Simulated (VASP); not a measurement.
Here is a VASP 6.6.1 calculation.

POSCAR

```
FeO
1.0
    1.5176821100      0.8762341800      2.5157945800
   -1.5176821100      0.8762341800      2.5157945800
    0.0000000000     -1.7524683500      2.5157945800
Fe O
1 1
Direct
    0.0000000000      0.0000000000      0.0000000000
    0.5000000000      0.5000000000      0.5000000000
```

Contents of INCAR.step1:

```
PREC     = Accurate       # precision mode
ENCUT    = 520            # plane-wave cutoff, eV
EDIFF    = 1E-6           # SCF threshold, eV
ISMEAR   = -1             # smearing method
SIGMA    = 0.05           # smearing width, eV
LREAL    = False          # projectors in reciprocal space
LASPH    = True           # aspherical terms in the spheres
NELM     = 200            # most SCF steps
ALGO     = Normal         # electronic algorithm
ISIF     = 2              # what is computed and relaxed
LWAVE    = False          # write WAVECAR
LCHARG   = True           # write CHGCAR
ISPIN    = 2              # spin polarisation
MAGMOM   = 3 0            # initial moments
LMAXMIX  = 4              # l up to which the mixer works
LDAU     = True           # DFT+U
LDAUTYPE = 2            
LDAUL    = 2 -1           # shell
LDAUU    = 5 0            # U, eV
LDAUJ    = 0 0          
LDAUPRINT= 1            
GGA      = CA             # functional
NBANDS   = 22             # bands
GGA_COMPAT= False        
NEDOS    = 2001           # points of the DOS
LORBIT   = 11             # projections on sites
```

KPOINTS.step1

```
Automatic mesh
0
Gamma
  11 11 11
```

Contents of INCAR.step2:

```
PREC     = Accurate       # precision mode
ENCUT    = 520            # plane-wave cutoff, eV
EDIFF    = 1E-6           # SCF threshold, eV
ISMEAR   = -5             # smearing method
SIGMA    = 0.05           # smearing width, eV
LREAL    = False          # projectors in reciprocal space
LASPH    = True           # aspherical terms in the spheres
NELM     = 200            # most SCF steps
ALGO     = Normal         # electronic algorithm
ISIF     = 2              # what is computed and relaxed
LWAVE    = False          # write WAVECAR
LCHARG   = False          # write CHGCAR
ISPIN    = 2              # spin polarisation
MAGMOM   = 3 0            # initial moments
LORBIT   = 11             # projections on sites
LMAXMIX  = 4              # l up to which the mixer works
LDAU     = True           # DFT+U
LDAUTYPE = 2            
LDAUL    = 2 -1           # shell
LDAUU    = 5 0            # U, eV
LDAUJ    = 0 0          
LDAUPRINT= 1            
GGA      = CA             # functional
NEDOS    = 2001           # points of the DOS
ICHARG   = 11             # starting density
GGA_COMPAT= False
```

File KPOINTS.step2:

```
Automatic mesh
0
Gamma
  17 17 17
```

Potentials or basis: VASP PAW LDA potentials, release 64 (Fe_sv, O).

Launch:

```bash
$ cat potpaw_LDA.64/Fe_sv/POTCAR potpaw_LDA.64/O/POTCAR > POTCAR
$ cp INCAR.step1 INCAR
$ cp KPOINTS.step1 KPOINTS
$ mpirun -np 1 vasp_std > vasp.out
$ cp INCAR.step2 INCAR
$ cp KPOINTS.step2 KPOINTS
$ mpirun -np 1 vasp_std > vasp.out
```

**Question.** What does it give for the site moments?

**Answer.** Fe +3.65; O +0.22 μB.

**Question.** What does it give for the net moment?

**Answer.** 4.01 μB per cell.

Eigenvalues of the final occupation matrices:
| site | spin | trace | eigenvalues |
| --- | --- | --- | --- |
| site 1 d | 1 | 4.58 | 0.90 0.90 0.90 0.93 0.93 |
| site 1 d | 2 | 0.94 | 0.07 0.07 0.26 0.26 0.27 |

Caveat: a cell with one magnetic atom can't hold antiferromagnetic order, which such compounds often take. The state reached can hang on the start; a lower one may exist.

The VASP run behind this (2 atoms in its input) took 3.4 min of wall time on one MPI rank of Intel Xeon Platinum 8488C (Sapphire Rapids). The host was shared, so the time is rough.
